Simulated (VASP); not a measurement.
# SiNi (Pmmn) in VASP: single point with r2SCAN+U

Aim: the single point of SiNi with r2SCAN+U.

All numbers are computed with VASP 6.6.1; they aren't measurements. Logs are shortened: lines on timing, memory, paths and dates and some standing lists are left out, and cuts for length are marked.

**1. The cell of the first run**

Symmetry: Pmmn, No. 59, orthorhombic system. The conventional cell has a = 2.943 Å, b = 3.280 Å, c = 4.677 Å, α = 90.00°, β = 90.00°, γ = 90.00°. Ni (site symmetry mm2) has 6 Si at 2.34 to 2.37 Å and 6 Ni at 2.65 to 2.94 Å within 3.1 Å. Si (site symmetry mm2) has 6 Ni at 2.34 to 2.37 Å and 6 Si at 2.65 to 2.94 Å within 3.1 Å.

**2. Single point, r2SCAN+U, collinear spin, ferromagnetic start**

Input file POSCAR:

```
SiNi
1.0
    2.9427706600      0.0000000000      0.0000000000
    0.0000000000      3.2803255400      0.0000000000
    0.0000000000      0.0000000000      4.6774467600
Ni Si
2 2
Direct
    0.5000000000      0.5000000000      0.3424955900
    0.0000000000      0.0000000000      0.6575044100
    0.5000000000      0.5000000000      0.8431431600
    0.0000000000      0.0000000000      0.1568568400
```

Input file INCAR.step1:

```
SYSTEM = SiNi
PREC = Accurate ; ENCUT = 660
ISMEAR = -1 ; SIGMA = 0.05
LREAL = .False. ; LASPH = .True.
NELM = 200 ; ISPIN = 2
MAGMOM = 1 1 0 0 ; LMAXMIX = 4
LDAU = .True. ; LDAUTYPE = 2
LDAUL = 2 -1 ; LDAUU = 4 0
LDAUJ = 0 0 ; NBANDS = 26
GGA = PE ; ALGO = Normal
EDIFF = 1E-5 ; LWAVE = .True.
LCHARG = .False. ; GGA_COMPAT = .False.
```

Input file INCAR.step2:

```
SYSTEM = SiNi
PREC = Accurate ; ENCUT = 660
EDIFF = 1E-6 ; ISMEAR = -1
SIGMA = 0.05 ; LREAL = .False.
LASPH = .True. ; NELM = 200
ALGO = Normal ; ISIF = 2
LWAVE = .False. ; LCHARG = .False.
ISPIN = 2 ; MAGMOM = 1 1 0 0
LORBIT = 11 ; LMAXMIX = 4
LDAU = .True. ; LDAUTYPE = 2
LDAUL = 2 -1 ; LDAUU = 4 0
LDAUJ = 0 0 ; LDAUPRINT = 1
METAGGA = R2SCAN ; LMIXTAU = .True.
NBANDS = 26 ; ISTART = 1
GGA_COMPAT = .False.
```

Input file KPOINTS:

```
Automatic mesh
0
Gamma
  9 8 6
  0 0 0
```

Potentials or basis: VASP PAW PBE potentials, release 64 (Ni, Si).

On the command line:

```sh
> cat potpaw_PBE.64/Ni/POTCAR potpaw_PBE.64/Si/POTCAR > POTCAR
> cp INCAR.step1 INCAR
> mpirun -np 1 vasp_std > vasp.out
> cp INCAR.step2 INCAR
> mpirun -np 1 vasp_std > vasp.out
```

OUTCAR:

```text
SYSTEM = SiNi
   PREC = Accurate
   ENCUT = 660
   EDIFF = 1E-6
   ISMEAR = -1
   LREAL = .False.
   LASPH = .True.
   NELM = 200
   ISIF = 2
   ISPIN = 2
   LORBIT = 11
   METAGGA = R2SCAN
   ISTART = 1

 ion  position               nearest neighbor table
   1  0.500  0.500  0.342-   3 2.34   3 2.34   4 2.37   4 2.37   4 2.37   4 2.37   2 2.65   2 2.65
                             2 2.65   2 2.65
   2  0.000  0.000  0.658-   4 2.34   4 2.34   3 2.37   3 2.37   3 2.37   3 2.37   1 2.65   1 2.65
                             1 2.65   1 2.65
   3  0.500  0.500  0.843-   1 2.34   1 2.34   2 2.37   2 2.37   2 2.37   2 2.37   4 2.65   4 2.65
                             4 2.65   4 2.65
   4  0.000  0.000  0.157-   2 2.34   2 2.34   1 2.37   1 2.37   1 2.37   1 2.37   3 2.65   3 2.65
                             3 2.65   3 2.65

  LATTYP: Found a simple orthorhombic cell.
 ALAT       =     2.9427706600
 B/A-ratio  =     1.1147064855
 C/A-ratio  =     1.5894703667

  Lattice vectors:

 A1 = (   2.9427706600,   0.0000000000,   0.0000000000)
 A2 = (   0.0000000000,   3.2803255400,   0.0000000000)
 A3 = (   0.0000000000,   0.0000000000,   4.6774467600)

Analysis of symmetry for initial positions (statically):
=====================================================================
 Subroutine PRICEL returns:
 Original cell was already a primitive cell.

 Routine SETGRP: Setting up the symmetry group for a
 simple orthorhombic supercell.

 Subroutine GETGRP returns: Found  8 space group operations
 (whereof  4 operations were pure point group operations)
 out of a pool of  8 trial point group operations.

The static configuration has the point symmetry C_2v.
 The point group associated with its full space group is D_2h.

Analysis of symmetry for dynamics (positions and initial velocities):
=====================================================================
 Subroutine PRICEL returns:
 Original cell was already a primitive cell.

 Routine SETGRP: Setting up the symmetry group for a
 simple orthorhombic supercell.

 Subroutine GETGRP returns: Found  8 space group operations
 (whereof  4 operations were pure point group operations)
 out of a pool of  8 trial point group operations.

The dynamic configuration has the point symmetry C_2v.
 The point group associated with its full space group is D_2h.

Analysis of structural, dynamic, and magnetic symmetry:
=====================================================================
 Subroutine PRICEL returns:
 Original cell was already a primitive cell.

 Routine SETGRP: Setting up the symmetry group for a
 simple orthorhombic supercell.

 Subroutine GETGRP returns: Found  8 space group operations
 (whereof  4 operations were pure point group operations)
 out of a pool of  8 trial point group operations.

The overall configuration has the point symmetry C_2v.
 The point group associated with its full space group is D_2h.

 Subroutine INISYM returns: Found  8 space group operations
 (whereof  4 operations are pure point group operations),
 and found     1 'primitive' translations

----------------------------------------------------------------------------------------

                                     Primitive cell

  volume of cell :      45.1525

  direct lattice vectors                    reciprocal lattice vectors
     2.942770660  0.000000000  0.000000000     0.339815812  0.000000000  0.000000000
     0.000000000  3.280325540  0.000000000     0.000000000  0.304847793  0.000000000
     0.000000000  0.000000000  4.677446760     0.000000000  0.000000000  0.213791851

  length of vectors
     2.942770660  3.280325540  4.677446760     0.339815812  0.304847793  0.213791851

  position of ions in fractional coordinates (direct lattice)
     0.500000000  0.500000000  0.342495590
     0.000000000  0.000000000  0.657504410
     0.500000000  0.500000000  0.843143160
     0.000000000  0.000000000  0.156856840

  ion indices of the primitive-cell ions
   primitive index   ion index
                 1           1
                 2           2
[... 95 lines left out ...]
  volume/ion in A,a.u.               =      11.29        76.18
  Fermi-wavevector in a.u.,A,eV,Ry     =   1.396047  2.638147 26.517045  1.948948
  Thomas-Fermi vector in A             =   2.519440
   LORBIT       =     11    0 simple, 1 ext, 2 COOP (PROOUT), +10 PAW based schemes
 LDA+U is selected, type is set to LDAUTYPE =  2
   angular momentum for each species LDAUL =     2   -1
   U (eV)           for each species LDAUU =   4.0  0.0
   J (eV)           for each species LDAUJ =   0.0  0.0
   METAGGA = R2SCAN    functional components
   LHFCALC =     F    Hartree Fock is set to
   AEXX    =    0.0000 exact exchange contribution
   IVDW    =     0    specifies the selected vdW correction
   LEPSILON=     F    determine dielectric tensor
   LRPA    =     F    only Hartree local field effects (RPA)
 spin polarized calculation
  energy-cutoff  :      660.00
  volume of cell :       45.15
 maximum number of plane-waves:      1760
 NGX is ok and might be reduce to    28

 number of electron      27.9999996 magnetization       0.0000008

atom =   1  type =  1  l = 2

 onsite density matrix

spin component  1

  0.8258  0.0000  0.0000  0.0000  0.0000
  0.0000  0.8577  0.0000  0.0000  0.0000
  0.0000  0.0000  0.8705  0.0000  0.0008
  0.0000  0.0000  0.0000  0.8760  0.0000
  0.0000  0.0000  0.0008  0.0000  0.9336

spin component  2

  0.8258  0.0000  0.0000  0.0000  0.0000
  0.0000  0.8577  0.0000  0.0000  0.0000
  0.0000  0.0000  0.8705  0.0000  0.0008
  0.0000  0.0000  0.0000  0.8760  0.0000
  0.0000  0.0000  0.0008  0.0000  0.9336

 occupancies and eigenvectors

  o =  0.8258  v =  1.0000  0.0000  0.0000  0.0000  0.0000  0.0000  0.0000  0.0000  0.0000  0.0000      0.0000  0.0000  0.0000  0.0000  0.0000  0.0000  0.0000  0.0000  0.0000  0.0000
  o =  0.8258  v =  0.0000  0.0000  0.0000  0.0000  0.0000  1.0000  0.0000  0.0000  0.0000  0.0000      0.0000  0.0000  0.0000  0.0000  0.0000  0.0000  0.0000  0.0000  0.0000  0.0000
  o =  0.8577  v =  0.0000  0.0000  0.0000  0.0000  0.0000  0.0000  1.0000  0.0000  0.0000  0.0000      0.0000  0.0000  0.0000  0.0000  0.0000  0.0000  0.0000  0.0000  0.0000  0.0000
  o =  0.8577  v =  0.0000  1.0000  0.0000  0.0000  0.0000  0.0000  0.0000  0.0000  0.0000  0.0000      0.0000  0.0000  0.0000  0.0000  0.0000  0.0000  0.0000  0.0000  0.0000  0.0000
  o =  0.8705  v =  0.0000  0.0000 -0.9999  0.0000  0.0124  0.0000  0.0000  0.0000  0.0000  0.0000      0.0000  0.0000  0.0000  0.0000  0.0000  0.0000  0.0000  0.0000  0.0000  0.0000
  o =  0.8705  v =  0.0000  0.0000  0.0000  0.0000  0.0000  0.0000  0.0000  0.9999 -0.0000 -0.0124      0.0000  0.0000  0.0000  0.0000  0.0000  0.0000  0.0000  0.0000  0.0000  0.0000
  o =  0.8760  v =  0.0000  0.0000  0.0000 -1.0000  0.0000  0.0000  0.0000  0.0000  0.0000  0.0000      0.0000  0.0000  0.0000  0.0000  0.0000  0.0000  0.0000  0.0000  0.0000  0.0000
  o =  0.8760  v =  0.0000  0.0000  0.0000  0.0000  0.0000  0.0000  0.0000  0.0000  1.0000  0.0000      0.0000  0.0000  0.0000  0.0000  0.0000  0.0000  0.0000  0.0000  0.0000  0.0000
  o =  0.9336  v =  0.0000  0.0000  0.0000  0.0000  0.0000  0.0000  0.0000  0.0124 -0.0000  0.9999      0.0000  0.0000  0.0000  0.0000  0.0000  0.0000  0.0000  0.0000  0.0000  0.0000
  o =  0.9336  v =  0.0000  0.0000 -0.0124  0.0000 -0.9999  0.0000  0.0000  0.0000  0.0000  0.0000      0.0000  0.0000  0.0000  0.0000  0.0000  0.0000  0.0000  0.0000  0.0000  0.0000

atom =   2  type =  1  l = 2

 onsite density matrix

spin component  1

  0.8258  0.0000  0.0000  0.0000  0.0000
  0.0000  0.8577  0.0000  0.0000  0.0000
  0.0000  0.0000  0.8705  0.0000  0.0008
  0.0000  0.0000  0.0000  0.8760  0.0000
  0.0000  0.0000  0.0008  0.0000  0.9336

spin component  2

  0.8258  0.0000  0.0000  0.0000  0.0000
  0.0000  0.8577  0.0000  0.0000  0.0000
  0.0000  0.0000  0.8705  0.0000  0.0008
  0.0000  0.0000  0.0000  0.8760  0.0000
  0.0000  0.0000  0.0008  0.0000  0.9336

 occupancies and eigenvectors

  o =  0.8258  v =  1.0000  0.0000  0.0000  0.0000  0.0000  0.0000  0.0000  0.0000  0.0000  0.0000      0.0000  0.0000  0.0000  0.0000  0.0000  0.0000  0.0000  0.0000  0.0000  0.0000
  o =  0.8258  v =  0.0000  0.0000  0.0000  0.0000  0.0000  1.0000  0.0000  0.0000  0.0000  0.0000      0.0000  0.0000  0.0000  0.0000  0.0000  0.0000  0.0000  0.0000  0.0000  0.0000
  o =  0.8577  v =  0.0000  0.0000  0.0000  0.0000  0.0000  0.0000  1.0000  0.0000  0.0000  0.0000      0.0000  0.0000  0.0000  0.0000  0.0000  0.0000  0.0000  0.0000  0.0000  0.0000
  o =  0.8577  v =  0.0000  1.0000  0.0000  0.0000  0.0000  0.0000  0.0000  0.0000  0.0000  0.0000      0.0000  0.0000  0.0000  0.0000  0.0000  0.0000  0.0000  0.0000  0.0000  0.0000
  o =  0.8705  v =  0.0000  0.0000  0.9999 -0.0000 -0.0124  0.0000  0.0000  0.0000  0.0000  0.0000      0.0000  0.0000  0.0000  0.0000  0.0000  0.0000  0.0000  0.0000  0.0000  0.0000
  o =  0.8705  v =  0.0000  0.0000  0.0000  0.0000  0.0000  0.0000  0.0000 -0.9999  0.0000  0.0124      0.0000  0.0000  0.0000  0.0000  0.0000  0.0000  0.0000  0.0000  0.0000  0.0000
  o =  0.8760  v =  0.0000  0.0000  0.0000  1.0000  0.0000  0.0000  0.0000  0.0000  0.0000  0.0000      0.0000  0.0000  0.0000  0.0000  0.0000  0.0000  0.0000  0.0000  0.0000  0.0000
  o =  0.8760  v =  0.0000  0.0000  0.0000  0.0000  0.0000  0.0000  0.0000  0.0000 -1.0000  0.0000      0.0000  0.0000  0.0000  0.0000  0.0000  0.0000  0.0000  0.0000  0.0000  0.0000
  o =  0.9336  v =  0.0000  0.0000  0.0000  0.0000  0.0000  0.0000  0.0000 -0.0124  0.0000 -0.9999      0.0000  0.0000  0.0000  0.0000  0.0000  0.0000  0.0000  0.0000  0.0000  0.0000
  o =  0.9336  v =  0.0000  0.0000  0.0124 -0.0000  0.9999  0.0000  0.0000  0.0000  0.0000  0.0000      0.0000  0.0000  0.0000  0.0000  0.0000  0.0000  0.0000  0.0000  0.0000  0.0000

 number of electron      27.9999996 magnetization      -0.0000002

 Free energy of the ion-electron system (eV)
  ---------------------------------------------------
  ext. energy  EPLUGINS =         0.00000000
  ---------------------------------------------------
  free energy    TOTEN  =       -38.41149669 eV

  energy without entropy =      -38.40393226  energy(sigma->0) =      -38.40771448

 E-fermi :  11.2625     XC(G=0): -13.5212

 val. band max:       11.2290458423   @ k =   0.4444   0.5000   0.3333
 cond. band min:      11.2854520631   @ k =   0.4444   0.3750   0.3333
 fundamental gap:      0.0564062208
 Fermi energy:        11.2624939738

 spin component 1

 k-point     1 :       0.0000    0.0000    0.0000
  band No.  band energies     occupation
      1      -3.3269      1.00000
      2       2.6668      1.00000
      3       4.6225      1.00000
      4       6.2852      1.00000
      5       7.0702      1.00000
      6       7.7802      1.00000
[... 1385 lines left out ...]
     25      29.4597      0.00000
     26      29.4597      0.00000

 [... further k-points ...]
[... 5 lines left out ...]
  --------------------------------------------------------------------------------------
  -------------------------------------------------------------------------------------
  Total       -1.5057073     -1.4643710     -2.0556573      0.0000000      0.0000000      0.0000000
  in kB      -53.4280004    -51.9612367    -72.9422374      0.0000000      0.0000000      0.0000000
  external PRESSURE =     -59.4438248 kB  Pullay stress =       0.0000000 kB

 VOLUME and BASIS-vectors are now :
 -----------------------------------------------------------------------------
  energy-cutoff  :      660.00
  volume of cell :       45.15
      direct lattice vectors                 reciprocal lattice vectors
     2.942770660  0.000000000  0.000000000     0.339815812  0.000000000  0.000000000
     0.000000000  3.280325540  0.000000000     0.000000000  0.304847793  0.000000000
     0.000000000  0.000000000  4.677446760     0.000000000  0.000000000  0.213791851

 POSITION                                       TOTAL-FORCE (eV/Angst)
 -----------------------------------------------------------------------------------
      1.47139      1.64016      1.60200         0.000000      0.000000      0.019240
      0.00000      0.00000      3.07544         0.000000      0.000000     -0.019240
      1.47139      1.64016      3.94376         0.000000      0.000000     -0.235348
      0.00000      0.00000      0.73369         0.000000      0.000000      0.235348
 -----------------------------------------------------------------------------------
    total drift:                                0.000000      0.000000     -0.000000

  FREE ENERGIE OF THE ION-ELECTRON SYSTEM (eV)
  ---------------------------------------------------
  free  energy   TOTEN  =       -38.4114966905 eV

  energy  without entropy=      -38.4039322616  energy(sigma->0) =      -38.40771448

 total charge

# of ion       s       p       d       tot
------------------------------------------
    1        0.478   0.616   8.691   9.784
    2        0.478   0.616   8.691   9.784
    3        0.738   0.867   0.000   1.605
    4        0.738   0.867   0.000   1.605
--------------------------------------------------
tot          2.431   2.964  17.382  22.778

 magnetization (x)

# of ion       s       p       d       tot
------------------------------------------
    1       -0.000  -0.000  -0.000  -0.000
    2       -0.000  -0.000  -0.000  -0.000
    3       -0.000   0.000   0.000   0.000
    4       -0.000   0.000   0.000   0.000
--------------------------------------------------
tot         -0.000  -0.000  -0.000  -0.000
```

Run time: 8.2 min. Hardware: 1 thread of AMD EPYC 9R45 (Zen 5), shared host; peak memory 0.35 GiB.

Results:

```yaml
Free_energy: -38.4115 eV
Pressure: -5.9 GPa
Largest_force: 0.235 eV/Å
Band_gap_on_the_k_mesh: zero (filled and empty bands overlap)
Net_moment: 0.00 μB per cell
Valence_electrons_inside_the_program's_atomic_spheres: Ni 9.78; Si 1.60
```

Forces on the atoms (eV/Å):
```
Ni   0.000  0.000  0.019
Ni   0.000  0.000 -0.019
Si   0.000  0.000 -0.235
Si   0.000  0.000  0.235
```

Stress tensor (GPa, compression positive):
```
-5.34  0.00  0.00
 0.00 -5.20  0.00
 0.00  0.00 -7.29
```

Eigenvalues of the final occupation matrices:
```tsv
site	spin	trace	eigenvalues
site 1 d	1	4.36	0.83 0.86 0.87 0.88 0.93
site 1 d	2	4.36	0.83 0.86 0.87 0.88 0.93
site 2 d	1	4.36	0.83 0.86 0.87 0.88 0.93
site 2 d	2	4.36	0.83 0.86 0.87 0.88 0.93
```

Caveat: the cell stands under tension; the moments typed at the start vanished in this run; the PAW data sets were made with another functional, which shifts forces and pressure a little; the U is typed as a test and isn't derived for this compound. The state reached can hang on the start; a lower one may exist.

The gap in the log of VASP goes by the Fermi energy; the results here count the filled bands.